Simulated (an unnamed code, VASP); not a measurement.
One calculation of GaP, two programs

The input INCAR:

```
PREC = Accurate ; ENCUT = 500
EDIFF = 1E-6 ; ISMEAR = 0
SIGMA = 0.05 ; LREAL = False
LASPH = True ; NELM = 120
ALGO = Normal ; ISIF = 2
LWAVE = False ; LCHARG = False
GGA = PS ; NBANDS = 26
GGA_COMPAT = False
```

The input KPOINTS:

```
Automatic mesh
0
Gamma
  6 6 6
```

The input POSCAR:

```
GaP
1.0
    0.0000000000     -2.7192251048     -2.7192251048
   -2.7192251048      0.0000000000     -2.7192251048
    2.7192251048      2.7192251048     -5.4384502097
Ga P
2 2
Direct
    0.0000000000      0.0000000000      0.0000000000
    0.5000000000      0.5000000000      0.5000000000
    0.3750000000      0.3750000000      0.8750000000
    0.8750000000      0.8750000000      0.3750000000
```

Input for the unnamed code:

```yaml
crystal:
  lattice:
    - [0.0, -2.7192251048, -2.7192251048]
    - [-2.7192251048, 0.0, -2.7192251048]
    - [2.7192251048, 2.7192251048, -5.4384502097]
  atoms:
    - { symbol: Ga, position: [0.0, 0.0, 0.0] }
    - { symbol: Ga, position: [0.5, 0.5, 0.5] }
    - { symbol: P, position: [0.375, 0.375, 0.875] }
    - { symbol: P, position: [0.875, 0.875, 0.375] }
basis:
  ecutwfc: 420
kpoints:
  mp_grid: { grid: [6, 6, 6] }
hamiltonian:
  xc: pbesol
scf:
  occupations: { method: gaussian, width: 0.05 }
output:
  forces: true
  stress: true
  eigenvalues: true
  write_density: true
  write_potential: true
  elf: true
  volumetric_format: npy
```

Alike in both runs: task single point; functional PBEsol; k mesh 6 × 6 × 6; occupations gaussian, width 0.05 eV; no spin polarisation.

|  | VASP | unnamed code |
| --- | --- | --- |
| version | VASP 6.6.1 | unnamed code |
| potentials or method | VASP PAW PBE potentials, release 64 (Ga_d, P) | scalar-relativistic, plane waves, PAW |
| plane-wave cutoff (eV) | 500 | 420 |
| valence electrons in the cell | 36 | 36 |

|  | VASP | unnamed code | unnamed code less VASP |
| --- | --- | --- | --- |
| gap on the k mesh at the Fermi level (eV) | 1.50 | 1.50 | -0.003 |
| least direct gap on the mesh (eV) | 1.60 | 1.60 | -0.003 |

VASP's potentials were made for PBE, not for PBEsol.

Time and hardware:

|  | unnamed code | VASP |
| --- | --- | --- |
| wall time | 8.9 s | not given |
| run on | 1 thread | 1 core |
| processor | Arm Neoverse V1 | Intel Xeon 8259CL |
| launch command | `dft run input.yaml --threads 1 --pin off --max-ram 2560MiB --backend cpu --events-out ev --progress --plain --runs-dir out` | `mpirun -np 1 vasp_std > vasp.out` |

Each run was timed once on a shared host, so it is rough. A run may also have computed things that aren't shown. The unnamed code was a development build. These times show the scale of the cost.
